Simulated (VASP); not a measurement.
Input of a VASP 6.6.1 run:

INCAR

```
SYSTEM = W
PREC = Accurate
ENCUT = 520
EDIFF = 1E-7
ISMEAR = 0
SIGMA = 0.15
LREAL = .False.
LASPH = .True.
NELM = 80
ALGO = Fast
ISIF = 2
LWAVE = .False.
LCHARG = .False.
GGA = PS
NBANDS = 66
```

Contents of KPOINTS:

```
Automatic mesh
0
Gamma
  8 8 8
  0 0 0
```

Contents of POSCAR:

```
W
1.0
    5.0320434148      0.0000000000      0.0000000000
    0.0000000000      5.0320434148      0.0000000000
    0.0000000000      0.0000000000      5.4346068880
W
8
Direct
    0.0000000000      0.0000000000      0.0000000000
    0.5000000000      0.5000000000      0.5000000000
    0.0000000000      0.5000000000      0.2500000000
    0.0000000000      0.5000000000      0.7500000000
    0.2500000000      0.0000000000      0.5000000000
    0.7500000000      0.0000000000      0.5000000000
    0.5000000000      0.7500000000      0.0000000000
    0.5000000000      0.2500000000      0.0000000000
```

Potentials or basis: VASP PAW PBE potentials, release 64 (W_sv).

Run with:

```console
$ cat potpaw_PBE.64/W_sv/POTCAR > POTCAR
$ mpirun -np 1 vasp_std > vasp.out
```

Question: Predict the band gap on the k mesh.

Answer: Zero (bands 56 and 57 overlap by 0.86 eV).

Question: What does it give for the pressure?

Answer: -18.5 GPa.

Question: Estimate the largest force.

Answer: 0.021 eV/Å.

Forces in eV/Å, atoms in the order of the input:
```
W    0.000  0.000  0.000
W    0.000  0.000  0.000
W    0.000  0.000  0.000
W    0.000  0.000  0.000
W   -0.021  0.000  0.000
W    0.021  0.000  0.000
W    0.000 -0.021  0.000
W    0.000  0.021  0.000
```

Caveat: the cell differs from its parent crystal (strain +0.000 along x and y, +0.080 along z); the stress differs along the axes, from -36 to -10 GPa; the PAW data sets were made with another functional, which shifts forces and pressure a little; spin-orbit coupling is left out, which moves the levels of the heavy elements.

The PBEsol single point behind this (8 atoms in its input) took 12 min on one MPI rank of Intel Xeon Platinum 8488C (Sapphire Rapids). The host was shared, so the time is rough.
